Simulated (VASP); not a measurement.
A run of VASP 6.6.1 is set up as follows.

INCAR

```
  PREC = Accurate
  ENCUT = 500
  EDIFF = 1E-6
  ISMEAR = 0
  SIGMA = 0.02
  LREAL = False
  LASPH = True
  NELM = 120
  ALGO = Normal
  ISIF = 2
  LWAVE = False
  LCHARG = False
  GGA = CA
  NBANDS = 16
  GGA_COMPAT = False
```

The input KPOINTS:

```
regular mesh
0
Gamma
  8 8 8
```

The input POSCAR:

```
ZnSe
1.0
    0.0000000000      2.7835739015      2.7835739015
    2.7835739015      0.0000000000      2.7835739015
    2.7835739015      2.7835739015      0.0000000000
Zn Se
1 1
Direct
    0.0000000000      0.0000000000      0.0000000000
    0.2500000000      0.2500000000      0.2500000000
```

Potentials or basis: VASP PAW LDA potentials, release 64 (Zn, Se).

Command:

```console
$ cat potpaw_LDA.64/Zn/POTCAR potpaw_LDA.64/Se/POTCAR > POTCAR
$ mpirun -np 1 vasp_std > vasp.out
```

Estimate the pressure.

0.4 GPa.

What does it give for the band gap on the k mesh?

1.29 eV.

Timing: a run of the LDA single point behind this (2 atoms in its input) took 23 s on one MPI rank of Intel Xeon 8481C. The host was shared with other jobs, which can slow a run.
